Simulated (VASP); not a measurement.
# Sc5Mo (F-43m) in VASP: single point with PBE

Aim: the single point of Sc5Mo with PBE.

All numbers are computed with VASP 6.6.1; they aren't measurements. Logs are shortened: lines on timing, memory, paths and dates and some standing lists are left out, and cuts for length are marked.

### Step 1. The cell of the first run

It takes space group F-43m (No. 216, cubic). Conventional cell: a = 9.446 Å, b = 9.446 Å, c = 9.446 Å, α = 90.00°, β = 90.00°, γ = 90.00°. Within 3.1 Å of Sc (site symmetry 3m) lie 1 Mo at 2.24 Å and 3 Sc at 3.02 Å. Within 5.1 Å of Sc (site symmetry -43m) lie 12 Sc at 3.89 Å and 6 Mo at 4.72 Å. Mo (site symmetry -43m) has 4 Sc at 2.24 Å within 3.0 Å.

The cell was generated, and may not be a known phase.

### Step 2. Single point, PBE, collinear spin

Input file INCAR:

```
PREC = Accurate
ENCUT = 520
EDIFF = 1E-6
ISMEAR = 0
SIGMA = 0.1
LREAL = False
LASPH = True
NELM = 150
ALGO = Normal
ISIF = 2
LWAVE = False
LCHARG = False
ISPIN = 2
MAGMOM = 0 0 0 0 0.3 0
LORBIT = 11
LMAXMIX = 4
GGA = PE
NBANDS = 48
```

Input file KPOINTS:

```
regular mesh
0
Gamma
  8 8 8
```

Input file POSCAR:

```
Sc5Mo
1.0
    0.0000000000      4.7229248969      4.7229248969
    4.7229248969      0.0000000000      4.7229248969
    4.7229248969      4.7229248969      0.0000000000
Sc Mo
5 1
Direct
    0.6131723558      0.1604829327      0.6131723558
    0.6131723558      0.6131723558      0.6131723558
    0.1604829327      0.6131723558      0.6131723558
    0.6131723558      0.6131723558      0.1604829327
    0.2500000000      0.2500000000      0.2500000000
    0.7500000000      0.7500000000      0.7500000000
```

Potentials or basis: VASP PAW PBE potentials, release 64 (Sc_sv, Mo_sv).

Launch:

```console
$ cat potpaw_PBE.64/Sc_sv/POTCAR potpaw_PBE.64/Mo_sv/POTCAR > POTCAR
$ mpirun -np 1 vasp_std > vasp.out
```

OUTCAR:

```text
PREC = Accurate
   ENCUT = 520
   EDIFF = 1E-6
   ISMEAR = 0
   LREAL = False
   LASPH = True
   NELM = 150
   ISIF = 2
   ISPIN = 2
   LORBIT = 11
   GGA = PE

 ion  position               nearest neighbor table
   1  0.613  0.160  0.613-   6 2.24   3 3.02   4 3.02   2 3.02
   2  0.613  0.613  0.613-   6 2.24   3 3.02   4 3.02   1 3.02
   3  0.160  0.613  0.613-   6 2.24   2 3.02   4 3.02   1 3.02
   4  0.613  0.613  0.160-   6 2.24   2 3.02   3 3.02   1 3.02
   5  0.250  0.250  0.250-
   6  0.750  0.750  0.750-   2 2.24   1 2.24   3 2.24   4 2.24

  LATTYP: Found a face centered cubic cell.
 ALAT       =     9.4458497938

  Lattice vectors:

 A1 = (   0.0000000000,   4.7229248969,   4.7229248969)
 A2 = (   4.7229248969,   0.0000000000,   4.7229248969)
 A3 = (   4.7229248969,   4.7229248969,   0.0000000000)

Analysis of symmetry for initial positions (statically):
=====================================================================
 Subroutine PRICEL returns:
 Original cell was already a primitive cell.

 Routine SETGRP: Setting up the symmetry group for a
 face centered cubic supercell.

 Subroutine GETGRP returns: Found 24 space group operations
 (whereof 24 operations were pure point group operations)
 out of a pool of 48 trial point group operations.

The static configuration has the point symmetry T_d .

Analysis of symmetry for dynamics (positions and initial velocities):
=====================================================================
 Subroutine PRICEL returns:
 Original cell was already a primitive cell.

 Routine SETGRP: Setting up the symmetry group for a
 face centered cubic supercell.

 Subroutine GETGRP returns: Found 24 space group operations
 (whereof 24 operations were pure point group operations)
 out of a pool of 48 trial point group operations.

The dynamic configuration has the point symmetry T_d .

Analysis of structural, dynamic, and magnetic symmetry:
=====================================================================
 Subroutine PRICEL returns:
 Original cell was already a primitive cell.

 Routine SETGRP: Setting up the symmetry group for a
 face centered cubic supercell.

 Subroutine GETGRP returns: Found 24 space group operations
 (whereof 24 operations were pure point group operations)
 out of a pool of 48 trial point group operations.

The overall configuration has the point symmetry T_d .

 Subroutine INISYM returns: Found 24 space group operations
 (whereof 24 operations are pure point group operations),
 and found     1 'primitive' translations

----------------------------------------------------------------------------------------

                                     Primitive cell

  volume of cell :     210.6993

  direct lattice vectors                    reciprocal lattice vectors
     0.000000000  4.722924897  4.722924897    -0.105866600  0.105866600  0.105866600
     4.722924897  0.000000000  4.722924897     0.105866600 -0.105866600  0.105866600
     4.722924897  4.722924897  0.000000000     0.105866600  0.105866600 -0.105866600

  length of vectors
     6.679224443  6.679224443  6.679224443     0.183366330  0.183366330  0.183366330

  position of ions in fractional coordinates (direct lattice)
     0.613172356  0.160482933  0.613172356
     0.613172356  0.613172356  0.613172356
     0.160482933  0.613172356  0.613172356
     0.613172356  0.613172356  0.160482933
     0.250000000  0.250000000  0.250000000
     0.750000000  0.750000000  0.750000000

  ion indices of the primitive-cell ions
   primitive index   ion index
                 1           1
                 2           2
                 3           3
                 4           4
                 5           5
                 6           6

----------------------------------------------------------------------------------------

 KPOINTS: regular mesh

Automatic generation of k-mesh.
 Grid dimensions read from file:
 generate k-points for:    8    8    8

 Generating k-lattice:

  Cartesian coordinates                     Fractional coordinates (reciprocal lattice)
    -0.013233325  0.013233325  0.013233325     0.125000000  0.000000000  0.000000000
     0.013233325 -0.013233325  0.013233325     0.000000000  0.125000000  0.000000000
     0.013233325  0.013233325 -0.013233325     0.000000000  0.000000000  0.125000000

  Length of vectors
     0.022920791  0.022920791  0.022920791

  Shift w.r.t. Gamma in fractional coordinates (k-lattice)
     0.000000000  0.000000000  0.000000000

 Subroutine IBZKPT returns following result:
 ===========================================

 Found     29 irreducible k-points:

 Following reciprocal coordinates:
            Coordinates               Weight
  0.000000  0.000000  0.000000      1.000000
  0.125000  0.000000  0.000000      8.000000
  0.250000  0.000000  0.000000      8.000000
  0.375000  0.000000  0.000000      8.000000
  0.500000  0.000000  0.000000      4.000000
  0.125000  0.125000  0.000000      6.000000
[... 16 lines left out ...]
  0.500000  0.250000  0.125000     48.000000
 -0.375000  0.250000  0.125000     24.000000
 [... further k-points ...]
   k-points           NKPTS =     29   k-points in BZ     NKDIM =     29   number of bands    NBANDS=     48
   number of dos      NEDOS =    301   number of ions     NIONS =      6
   total plane-waves  NPLWV = 125000
   dimension x,y,z NGX =    50 NGY =   50 NGZ =   50
   dimension x,y,z NGXF=   100 NGYF=  100 NGZF=  100
   ions per type =               5   1
   NGX,Y,Z   is equivalent  to a cutoff of  12.45, 12.45, 12.45 a.u.
   NGXF,Y,Z  is equivalent  to a cutoff of  24.89, 24.89, 24.89 a.u.
 SYSTEM =  unknown system
   PREC   = accura    normal or accurate (medium, high low for compatibility)
   ISTART =      0    job   : 0-new  1-cont  2-samecut
   ICHARG =      2    charge: 1-file 2-atom 10-const
   ISPIN  =      2    spin polarized calculation?
   LNONCOLLINEAR =      F non collinear calculations
   LSORBIT =      F    spin-orbit coupling
   LASPH  =      T    aspherical Exc in radial PAW
   ENCUT  =  520.0 eV  38.22 Ry    6.18 a.u.  12.42 12.42 12.42*2*pi/ulx,y,z
   NELM   =    150;   NELMIN=  2; NELMDL= -5     # of ELM steps
   EDIFF  = 0.1E-05   stopping-criterion for ELM
   LREAL  =      F    real-space projection
   EDIFFG = 0.1E-04   stopping-criterion for IOM
   NSW    =      0    number of steps for IOM
   IBRION =     -1    ionic relax: 0-MD 1-quasi-New 2-CG
   NFREE  =      0    steps in history (QN), initial steepest desc. (CG)
   ISIF   =      2    stress and relaxation
   ISYM   =      2    0-nonsym 1-usesym 2-fastsym
   POTIM  = 0.5000    time-step for ionic-motion
   TEBEG  =    0.0;   TEEND  =   0.0 temperature during run
   PSTRESS=    0.0 pullay stress
   NELECT =      69.0000    total number of electrons
   NUPDOWN=      -1.0000    fix difference up-down
   EMIN   =  10.00;   EMAX   =-10.00  energy-range for DOS
   EFERMI =   0.00;   METHOD = LEGACY
   ISMEAR =     0;   SIGMA  =   0.10  broadening in eV -4-tet -1-fermi 0-gaus
   EFERMI_NEDOS =   21; number of points for ismear=-14 and -15
   IALGO  =     38    algorithm
   IMIX   =      4    mixing-type and parameters
     AMIX     =   0.40;   BMIX     =  1.00
     AMIX_MAG =   1.60;   BMIX_MAG =  1.00
  volume/ion in A,a.u.               =      35.12       236.98
  Fermi-wavevector in a.u.,A,eV,Ry     =   1.128418  2.132402 17.324680  1.273328
  Thomas-Fermi vector in A             =   2.265108
   LORBIT       =     11    0 simple, 1 ext, 2 COOP (PROOUT), +10 PAW based schemes
   GGA     = PE    functional components
   LHFCALC =     F    Hartree Fock is set to
   AEXX    =    0.0000 exact exchange contribution
   IVDW    =     0    specifies the selected vdW correction
   LEPSILON=     F    determine dielectric tensor
   LRPA    =     F    only Hartree local field effects (RPA)
 spin polarized calculation
 Gauss-broadening in eV      SIGMA  =   0.10
  energy-cutoff  :      520.00
  volume of cell :      210.70
 maximum number of plane-waves:      5769
 NGX is ok and might be reduce to    50

 number of electron      68.9999997 magnetization       0.0617768

 Free energy of the ion-electron system (eV)
  ---------------------------------------------------
  ext. energy  EPLUGINS =         0.00000000
  ---------------------------------------------------
  free energy    TOTEN  =       -34.51191411 eV

  energy without entropy =      -34.45554406  energy(sigma->0) =      -34.48372908

 E-fermi :   2.0021     XC(G=0):  -8.1396

 val. band max:        1.9963729359   @ k =   0.2500   0.0000   0.0000
 cond. band min:       2.0026969427   @ k =  -0.3750   0.5000   0.1250
 fundamental gap:      0.0063240068
 Fermi energy:         2.0020553696

 spin component 1

 k-point     1 :       0.0000    0.0000    0.0000
  band No.  band energies     occupation
      1     -57.9657      1.00000
      2     -49.0176      1.00000
      3     -47.6022      1.00000
      4     -47.5926      1.00000
      5     -47.5926      1.00000
      6     -47.5926      1.00000
[... 38 lines left out ...]
     45       3.7446      0.00000
     46       4.2598      0.00000

 k-point     2 :       0.1250    0.0000    0.0000
  band No.  band energies     occupation
      1     -57.9657      1.00000
      2     -49.0176      1.00000
      3     -47.6122      1.00000
      4     -47.5926      1.00000
      5     -47.5926      1.00000
      6     -47.5825      1.00000
[... 38 lines left out ...]
     45       3.6981      0.00000
     46       4.1635      0.00000

 k-point     3 :       0.2500    0.0000    0.0000
  band No.  band energies     occupation
      1     -57.9657      1.00000
      2     -49.0176      1.00000
      3     -47.6237      1.00000
      4     -47.5926      1.00000
      5     -47.5926      1.00000
      6     -47.5710      1.00000
[... 1018 lines left out ...]
     45       3.5457      0.00000
     46       3.7469      0.00000

 k-point    24 :      -0.3750    0.2500    0.1250
  band No.  band energies     occupation
      1     -57.9657      1.00000
      2     -49.0176      1.00000
      3     -47.6371      1.00000
      4     -47.5926      1.00000
      5     -47.5926      1.00000
      6     -47.5574      1.00000
[... 38 lines left out ...]
     45       3.4991      0.00000
     46       3.7467      0.00000

 [... further k-points ...]

 spin component 2

 k-point     1 :       0.0000    0.0000    0.0000
  band No.  band energies     occupation
      1     -57.9655      1.00000
      2     -48.9982      1.00000
      3     -47.5998      1.00000
      4     -47.5902      1.00000
      5     -47.5902      1.00000
      6     -47.5902      1.00000
[... 38 lines left out ...]
     45       3.7501      0.00000
     46       4.2686      0.00000

 k-point     2 :       0.1250    0.0000    0.0000
  band No.  band energies     occupation
      1     -57.9655      1.00000
      2     -48.9982      1.00000
      3     -47.6098      1.00000
      4     -47.5902      1.00000
      5     -47.5902      1.00000
      6     -47.5801      1.00000
[... 38 lines left out ...]
     45       3.7037      0.00000
     46       4.1743      0.00000

 k-point     3 :       0.2500    0.0000    0.0000
  band No.  band energies     occupation
      1     -57.9655      1.00000
      2     -48.9982      1.00000
      3     -47.6213      1.00000
      4     -47.5902      1.00000
      5     -47.5902      1.00000
      6     -47.5685      1.00000
[... 1018 lines left out ...]
     45       3.5528      0.00000
     46       3.7530      0.00000

 k-point    24 :      -0.3750    0.2500    0.1250
  band No.  band energies     occupation
      1     -57.9655      1.00000
      2     -48.9982      1.00000
      3     -47.6347      1.00000
      4     -47.5902      1.00000
      5     -47.5902      1.00000
      6     -47.5549      1.00000
[... 38 lines left out ...]
     45       3.5080      0.00000
     46       3.7510      0.00000

 [... further k-points ...]

 [bands above 46 left out]

------------------------ aborting loop because EDIFF is reached ----------------------------------------

  FORCE on cell =-STRESS in cart. coord.  units (eV):
  Direction    XX          YY          ZZ          XY          YZ          ZX
  --------------------------------------------------------------------------------------
  -------------------------------------------------------------------------------------
  Total        0.5308336      0.5308336      0.5308336      0.0000000      0.0000000      0.0000000
  in kB        4.0365082      4.0365082      4.0365082      0.0000000      0.0000000      0.0000000
  external PRESSURE =       4.0365082 kB  Pullay stress =       0.0000000 kB

 VOLUME and BASIS-vectors are now :
 -----------------------------------------------------------------------------
  energy-cutoff  :      520.00
  volume of cell :      210.70
      direct lattice vectors                 reciprocal lattice vectors
     0.000000000  4.722924897  4.722924897    -0.105866600  0.105866600  0.105866600
     4.722924897  0.000000000  4.722924897     0.105866600 -0.105866600  0.105866600
     4.722924897  4.722924897  0.000000000     0.105866600  0.105866600 -0.105866600

 POSITION                                       TOTAL-FORCE (eV/Angst)
 -----------------------------------------------------------------------------------
      3.65392      5.79193      3.65392         0.114507     -0.114507      0.114507
      5.79193      5.79193      5.79193        -0.114507     -0.114507     -0.114507
      5.79193      3.65392      3.65392        -0.114507      0.114507      0.114507
      3.65392      3.65392      5.79193         0.114507      0.114507     -0.114507
      2.36146      2.36146      2.36146         0.000000     -0.000000      0.000000
      7.08439      7.08439      7.08439         0.000000      0.000000     -0.000000
 -----------------------------------------------------------------------------------
    total drift:                               -0.000001     -0.000001     -0.000001

  FREE ENERGIE OF THE ION-ELECTRON SYSTEM (eV)
  ---------------------------------------------------
  free  energy   TOTEN  =       -34.5119141083 eV

  energy  without entropy=      -34.4555440593  energy(sigma->0) =      -34.48372908

 total charge

# of ion       s       p       d       tot
------------------------------------------
    1        2.287   6.080   1.256   9.624
    2        2.287   6.080   1.256   9.624
    3        2.287   6.080   1.256   9.624
    4        2.287   6.080   1.256   9.624
    5        2.220   6.031   0.815   9.066
    6        2.277   6.016   5.019  13.312
--------------------------------------------------
tot         13.647  36.367  10.860  60.873

 magnetization (x)

# of ion       s       p       d       tot
------------------------------------------
    1        0.000   0.000   0.003   0.003
    2        0.000   0.000   0.003   0.003
    3        0.000   0.000   0.003   0.003
    4        0.000   0.000   0.003   0.003
    5        0.000   0.001   0.020   0.021
    6       -0.000   0.000   0.000  -0.000
--------------------------------------------------
tot          0.000   0.001   0.032   0.033
```

Wall time 19 min (1 thread of AMD EPYC (Zen 3), shared host); peak memory 0.67 GiB.

Results:

* Free energy: -34.5119 eV
* Pressure: 0.4 GPa
* Largest force: 0.198 eV/Å
* Net moment: 0.06 μB per cell
* Site moments: Sc +0.00, +0.02 (each value once); Mo -0.00 μB
* Valence electrons inside the program's atomic spheres: Sc 9.62, 9.07 (each value once); Mo 13.31

Forces on the atoms (eV/Å):
```
Sc   0.115 -0.115  0.115
Sc  -0.115 -0.115 -0.115
Sc  -0.115  0.115  0.115
Sc   0.115  0.115 -0.115
Sc   0.000  0.000  0.000
Mo   0.000  0.000  0.000
```
